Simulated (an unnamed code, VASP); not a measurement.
## Zr2Si2C in VASP and in the unnamed code

```
CELL_PARAMETERS angstrom
-1.64961 1.64961 7.19127
1.64961 -1.64961 7.19127
1.64961 1.64961 -7.19127
ATOMIC_POSITIONS crystal
Zr 0.40603 0.40603 0.00000
Zr 0.59397 0.59397 0.00000
Si 0.75000 0.25000 0.50000
Si 0.25000 0.75000 0.50000
C 0.00000 0.00000 0.00000
```

Change from the starting cell: species swapped into the LaSi2Pt2 type (I4/mmm, No. 139).

Alike in both runs: functional PBE; k mesh 16 × 16 × 16; occupations gaussian, width 0.1 eV; no spin polarisation.

The unnamed code relaxed the structure, and its values are those at the end. VASP's run is a single point on that final structure, the one shown.

|  | VASP | unnamed code |
| --- | --- | --- |
| version | VASP 6.6.1 | unnamed code |
| potentials or method | VASP PAW PBE potentials, release 64 (Zr_sv, Si, C) | scalar-relativistic, plane waves, PAW |
| plane-wave cutoff (eV) | 520 | 420 |
| valence electrons in the cell | 36 | 36 |

```tsv
	VASP	unnamed code	unnamed code less VASP
gap on the k mesh at the Fermi level (eV)	none	none	-
pressure (GPa)	0.0	0.0	-0.03
rms of the force components (eV/Å)	0.005	0.001	-0.0037
```

A gap of «none» marks a metal or a gap that the smearing closes. With one functional, cell and mesh, what is left measures potentials, basis and numerics.

Cost of the runs:

- unnamed code: 93 s of wall time on 1 thread of an AMD EPYC 9R45 (Zen 5), started by `dft run input.yaml --threads 1 --pin off --max-ram 2560MiB --backend cpu --events-out ev --progress --plain --runs-dir out`.

Each time is that of a single run on a shared host, so it is rough. The unnamed code's time covers its whole relaxation, of 5 steps. The unnamed code was a development build.
